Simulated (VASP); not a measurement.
# RbTl2N (R-3m) in VASP: single point with PBE

Aim: the single point of RbTl2N with PBE.

Program: VASP 6.6.1. These are calculated values, not measurements. Logs are shortened: lines on timing, memory, paths and dates and some standing lists are left out, and cuts for length are marked.

## 1. The cell of the first run

Symmetry: R-3m, No. 166, trigonal system. The conventional cell has a = 6.860 Å, b = 6.860 Å, c = 11.581 Å, α = 90.00°, β = 90.00°, γ = 120.00°. Within 4.8 Å of Rb (site symmetry -3m) lie 8 Tl at 3.68 to 3.96 Å and 6 N at 4.41 Å. Tl (site symmetry 3m) has 1 N at 2.11 Å within 2.8 Å. N (site symmetry -3m) has 2 Tl at 2.11 Å within 2.8 Å.

The cell was generated, and may not be a known phase.

## 2. Single point, PBE

File INCAR:

```
SYSTEM = RbTl2N
PREC     = Accurate       ! precision mode
ENCUT    = 600            ! plane-wave cutoff, eV
EDIFF    = 1E-6           ! SCF threshold, eV
ISMEAR   = 0              ! smearing method
SIGMA    = 0.15           ! smearing width, eV
LREAL    = .FALSE.        ! projectors in reciprocal space
LASPH    = .TRUE.         ! aspherical terms in the spheres
NELM     = 120            ! most SCF steps
ALGO     = Normal         ! electronic algorithm
ISIF     = 2              ! what is computed and relaxed
LWAVE    = .FALSE.        ! write WAVECAR
LCHARG   = .FALSE.        ! write CHGCAR
GGA      = PE             ! functional
NBANDS   = 28             ! bands
GGA_COMPAT= .FALSE.
```

File KPOINTS:

```
regular mesh
0
G
  3 3 3
  0 0 0
```

File POSCAR:

```
RbTl2N
1.0
    3.4299755296      1.9802972953      3.8604752261
   -3.4299755296      1.9802972953      3.8604752261
    0.0000000000     -3.9605945906      3.8604752261
Rb Tl N
1 2 1
Direct
    0.5000000000      0.5000000000      0.5000000000
    0.8173807111      0.8173807111      0.8173807111
    0.1826192889      0.1826192889      0.1826192889
    0.0000000000      0.0000000000      0.0000000000
```

Potentials or basis: VASP PAW PBE potentials, release 64 (Rb_sv, Tl_d, N).

On the command line:

```sh
$ cat potpaw_PBE.64/Rb_sv/POTCAR potpaw_PBE.64/Tl_d/POTCAR potpaw_PBE.64/N/POTCAR > POTCAR
$ mpirun -np 1 vasp_std > vasp.out
```

OUTCAR:

```text
SYSTEM = RbTl2N
   PREC = Accurate
   ENCUT = 600
   EDIFF = 1E-6
   ISMEAR = 0
   LREAL = .FALSE.
   LASPH = .TRUE.
   NELM = 120
   ISIF = 2
   GGA = PE

 ion  position               nearest neighbor table
   1  0.500  0.500  0.500-   2 3.68   3 3.68   3 3.96   2 3.96   3 3.96   3 3.96   2 3.96   2 3.96

   2  0.817  0.817  0.817-   4 2.11   1 3.68   1 3.96   1 3.96   1 3.96   3 3.98   3 3.98   3 3.98

   3  0.183  0.183  0.183-   4 2.11   1 3.68   1 3.96   1 3.96   1 3.96   2 3.98   2 3.98   2 3.98

   4  0.000  0.000  0.000-   2 2.11   3 2.11

  LATTYP: Found a trigonal (rhomboedric) cell.
 ALAT       =     5.5307846173
 COS(alpha) =     0.2308012913

  Lattice vectors:

 A1 = (   3.4299755296,   1.9802972953,   3.8604752261)
 A2 = (  -3.4299755296,   1.9802972953,   3.8604752261)
 A3 = (   0.0000000000,  -3.9605945906,   3.8604752261)

Analysis of symmetry for initial positions (statically):
=====================================================================
 Subroutine PRICEL returns:
 Original cell was already a primitive cell.

 Routine SETGRP: Setting up the symmetry group for a
 trigonal (rhombohedral) supercell.

 Subroutine GETGRP returns: Found 12 space group operations
 (whereof 12 operations were pure point group operations)
 out of a pool of 12 trial point group operations.

The static configuration has the point symmetry D_3d.

Analysis of symmetry for dynamics (positions and initial velocities):
=====================================================================
 Subroutine PRICEL returns:
 Original cell was already a primitive cell.

 Routine SETGRP: Setting up the symmetry group for a
 trigonal (rhombohedral) supercell.

 Subroutine GETGRP returns: Found 12 space group operations
 (whereof 12 operations were pure point group operations)
 out of a pool of 12 trial point group operations.

The dynamic configuration has the point symmetry D_3d.

 Subroutine INISYM returns: Found 12 space group operations
 (whereof 12 operations are pure point group operations),
 and found     1 'primitive' translations

----------------------------------------------------------------------------------------

                                     Primitive cell

  volume of cell :     157.3307

  direct lattice vectors                    reciprocal lattice vectors
     3.429975530  1.980297295  3.860475226     0.145773635  0.084162447  0.086345155
    -3.429975530  1.980297295  3.860475226    -0.145773635  0.084162447  0.086345155
     0.000000000 -3.960594591  3.860475226     0.000000000 -0.168324895  0.086345155

  length of vectors
     5.530784617  5.530784617  5.530784617     0.189179164  0.189179164  0.189179164

  position of ions in fractional coordinates (direct lattice)
     0.500000000  0.500000000  0.500000000
     0.817380711  0.817380711  0.817380711
     0.182619289  0.182619289  0.182619289
     0.000000000  0.000000000  0.000000000

  ion indices of the primitive-cell ions
   primitive index   ion index
                 1           1
                 2           2
                 3           3
                 4           4

----------------------------------------------------------------------------------------

 KPOINTS: regular mesh

Automatic generation of k-mesh.
 Grid dimensions read from file:
 generate k-points for:    3    3    3

 Generating k-lattice:

  Cartesian coordinates                     Fractional coordinates (reciprocal lattice)
     0.048591212  0.028054149  0.028781718     0.333333333  0.000000000 -0.000000000
    -0.048591212  0.028054149  0.028781718     0.000000000  0.333333333 -0.000000000
     0.000000000 -0.056108298  0.028781718    -0.000000000 -0.000000000  0.333333333

  Length of vectors
     0.063059721  0.063059721  0.063059721

  Shift w.r.t. Gamma in fractional coordinates (k-lattice)
     0.000000000  0.000000000  0.000000000

 Subroutine IBZKPT returns following result:
 ===========================================

 Found      6 irreducible k-points:

 Following reciprocal coordinates:
            Coordinates               Weight
  0.000000  0.000000  0.000000      1.000000
  0.333333  0.000000  0.000000      6.000000
  0.333333  0.333333  0.000000      6.000000
 -0.333333  0.333333  0.000000      6.000000
  0.333333  0.333333  0.333333      2.000000
 -0.333333  0.333333  0.333333      6.000000
   k-points           NKPTS =      6   k-points in BZ     NKDIM =      6   number of bands    NBANDS=     28
   number of dos      NEDOS =    301   number of ions     NIONS =      4
   total plane-waves  NPLWV = 110592
   dimension x,y,z NGX =    48 NGY =   48 NGZ =   48
   dimension x,y,z NGXF=    96 NGYF=   96 NGZF=   96
   ions per type =               1   2   1
   NGX,Y,Z   is equivalent  to a cutoff of  14.43, 14.43, 14.43 a.u.
   NGXF,Y,Z  is equivalent  to a cutoff of  28.86, 28.86, 28.86 a.u.
 SYSTEM =  RbTl2N
   PREC   = accura    normal or accurate (medium, high low for compatibility)
   ISTART =      0    job   : 0-new  1-cont  2-samecut
   ICHARG =      2    charge: 1-file 2-atom 10-const
   ISPIN  =      1    spin polarized calculation?
   LNONCOLLINEAR =      F non collinear calculations
   LSORBIT =      F    spin-orbit coupling
   LASPH  =      T    aspherical Exc in radial PAW
   ENCUT  =  600.0 eV  44.10 Ry    6.64 a.u.  11.05 11.05 11.05*2*pi/ulx,y,z
   NELM   =    120;   NELMIN=  2; NELMDL= -5     # of ELM steps
   EDIFF  = 0.1E-05   stopping-criterion for ELM
   LREAL  =      F    real-space projection
   EDIFFG = 0.1E-04   stopping-criterion for IOM
   NSW    =      0    number of steps for IOM
   IBRION =     -1    ionic relax: 0-MD 1-quasi-New 2-CG
   NFREE  =      0    steps in history (QN), initial steepest desc. (CG)
   ISIF   =      2    stress and relaxation
   ISYM   =      2    0-nonsym 1-usesym 2-fastsym
   POTIM  = 0.5000    time-step for ionic-motion
   TEBEG  =    0.0;   TEEND  =   0.0 temperature during run
   PSTRESS=    0.0 pullay stress
   NELECT =      40.0000    total number of electrons
   NUPDOWN=      -1.0000    fix difference up-down
   EMIN   =  10.00;   EMAX   =-10.00  energy-range for DOS
   EFERMI =   0.00;   METHOD = LEGACY
   ISMEAR =     0;   SIGMA  =   0.15  broadening in eV -4-tet -1-fermi 0-gaus
   EFERMI_NEDOS =   21; number of points for ismear=-14 and -15
   IALGO  =     38    algorithm
   IMIX   =      4    mixing-type and parameters
     AMIX     =   0.40;   BMIX     =  1.00
     AMIX_MAG =   1.60;   BMIX_MAG =  1.00
  volume/ion in A,a.u.               =      39.33       265.43
  Fermi-wavevector in a.u.,A,eV,Ry     =   1.037107  1.959849 14.634311  1.075592
  Thomas-Fermi vector in A             =   2.171530
   LORBIT       =      0    0 simple, 1 ext, 2 COOP (PROOUT), +10 PAW based schemes
   GGA     = PE    functional components
   LHFCALC =     F    Hartree Fock is set to
   AEXX    =    0.0000 exact exchange contribution
   IVDW    =     0    specifies the selected vdW correction
   LEPSILON=     F    determine dielectric tensor
   LRPA    =     F    only Hartree local field effects (RPA)
 non-spin polarized calculation
 Gauss-broadening in eV      SIGMA  =   0.15
  energy-cutoff  :      600.00
  volume of cell :      157.33
 maximum number of plane-waves:      5259
 NGX is ok and might be reduce to    48

 number of electron      40.0000004 magnetization

 Free energy of the ion-electron system (eV)
  ---------------------------------------------------
  ext. energy  EPLUGINS =         0.00000000
  ---------------------------------------------------
  free energy    TOTEN  =       -11.41080452 eV

  energy without entropy =      -11.41078825  energy(sigma->0) =      -11.41079638

 E-fermi :   1.7745     XC(G=0):  -7.4479

 val. band max:        1.3574235293   @ k =  -0.3333   0.3333   0.0000
 cond. band min:       2.1624345901   @ k =   0.0000   0.0000   0.0000
 fundamental gap:      0.8050110608
 Fermi energy:         1.7744970247

 k-point     1 :       0.0000    0.0000    0.0000
  band No.  band energies     occupation
      1     -26.3025      2.00000
      2     -11.8299      2.00000
      3     -10.4527      2.00000
      4     -10.4527      2.00000
      5     -10.3529      2.00000
      6      -9.5268      2.00000
[... 20 lines left out ...]
     27       6.3071      0.00000
     28       6.3071      0.00000

 k-point     2 :       0.3333    0.0000    0.0000
  band No.  band energies     occupation
      1     -26.3022      2.00000
      2     -11.8309      2.00000
      3     -10.4588      2.00000
      4     -10.4459      2.00000
      5     -10.3347      2.00000
      6      -9.5736      2.00000
[... 20 lines left out ...]
     27       6.6809      0.00000
     28       7.4335      0.00000

 k-point     3 :       0.3333    0.3333    0.0000
  band No.  band energies     occupation
      1     -26.3020      2.00000
      2     -11.8266      2.00000
      3     -10.4570      2.00000
      4     -10.4532      2.00000
      5     -10.3409      2.00000
      6      -9.5793      2.00000
[... 20 lines left out ...]
     27       7.2689      0.00000
     28       7.4135      0.00000

 k-point     4 :      -0.3333    0.3333    0.0000
  band No.  band energies     occupation
      1     -26.3020      2.00000
      2     -11.8228      2.00000
      3     -10.4566      2.00000
      4     -10.4488      2.00000
      5     -10.3649      2.00000
      6      -9.5621      2.00000
[... 20 lines left out ...]
     27       7.0899      0.00000
     28       7.1810      0.00000

 k-point     5 :       0.3333    0.3333    0.3333
  band No.  band energies     occupation
      1     -26.3017      2.00000
      2     -11.8195      2.00000
      3     -10.4609      2.00000
      4     -10.4609      2.00000
      5     -10.3689      2.00000
      6      -9.5660      2.00000
[... 20 lines left out ...]
     27       7.3676      0.00000
     28       7.3676      0.00000

 k-point     6 :      -0.3333    0.3333    0.3333
  band No.  band energies     occupation
      1     -26.3017      2.00000
      2     -11.8203      2.00000
      3     -10.4599      2.00000
      4     -10.4560      2.00000
      5     -10.3555      2.00000
      6      -9.5848      2.00000
[... 20 lines left out ...]
     27       7.2910      0.00000
     28       7.6823      0.00000

------------------------ aborting loop because EDIFF is reached ----------------------------------------

  FORCE on cell =-STRESS in cart. coord.  units (eV):
  Direction    XX          YY          ZZ          XY          YZ          ZX
  --------------------------------------------------------------------------------------
  -------------------------------------------------------------------------------------
  Total        0.1589780      0.1589780      0.4928110      0.0000000      0.0000000      0.0000000
  in kB        1.6189530      1.6189530      5.0185420      0.0000000      0.0000000      0.0000000
  external PRESSURE =       2.7521493 kB  Pullay stress =       0.0000000 kB

 VOLUME and BASIS-vectors are now :
 -----------------------------------------------------------------------------
  energy-cutoff  :      600.00
  volume of cell :      157.33
      direct lattice vectors                 reciprocal lattice vectors
     3.429975530  1.980297295  3.860475226     0.145773635  0.084162447  0.086345155
    -3.429975530  1.980297295  3.860475226    -0.145773635  0.084162447  0.086345155
     0.000000000 -3.960594591  3.860475226     0.000000000 -0.168324895  0.086345155

 POSITION                                       TOTAL-FORCE (eV/Angst)
 -----------------------------------------------------------------------------------
      0.00000      0.00000      5.79071         0.000000     -0.000000      0.000000
      0.00000      0.00000      9.46643        -0.000000      0.000000     -0.093403
      0.00000      0.00000      2.11499        -0.000000      0.000000      0.093403
      0.00000      0.00000      0.00000        -0.000000     -0.000000      0.000000
 -----------------------------------------------------------------------------------
    total drift:                               -0.000000     -0.000000      0.000000

  FREE ENERGIE OF THE ION-ELECTRON SYSTEM (eV)
  ---------------------------------------------------
  free  energy   TOTEN  =       -11.4108045176 eV

  energy  without entropy=      -11.4107882472  energy(sigma->0) =      -11.41079638
```

Run time: 44 s. Hardware: 1 thread of Intel Xeon 8481C, shared host; peak memory 0.33 GiB.

Results:

```
Free energy            : -11.4108 eV
Pressure               : 0.3 GPa
Largest force          : 0.093 eV/Å
Band gap on the k mesh : 0.81 eV (least direct gap 0.87 eV)
```

Forces in eV/Å, atoms in the order of the input:
```
Rb   0.000  0.000  0.000
Tl   0.000  0.000 -0.093
Tl   0.000  0.000  0.093
N    0.000  0.000  0.000
```

Levels at points of the mesh, in eV from the valence-band top:
```tsv
k point	band 16	band 17	band 18	band 19	band 20	band 21	band 22	band 23	band 24	band 25
(0.00, 0.00, 0.00)	-5.25	-4.66	-0.37	-0.37	-0.06	0.80	0.80	3.64	4.37	4.37
```

Caveat: spin-orbit coupling is left out, which moves the levels of the heavy elements. A k mesh can miss the band edges.
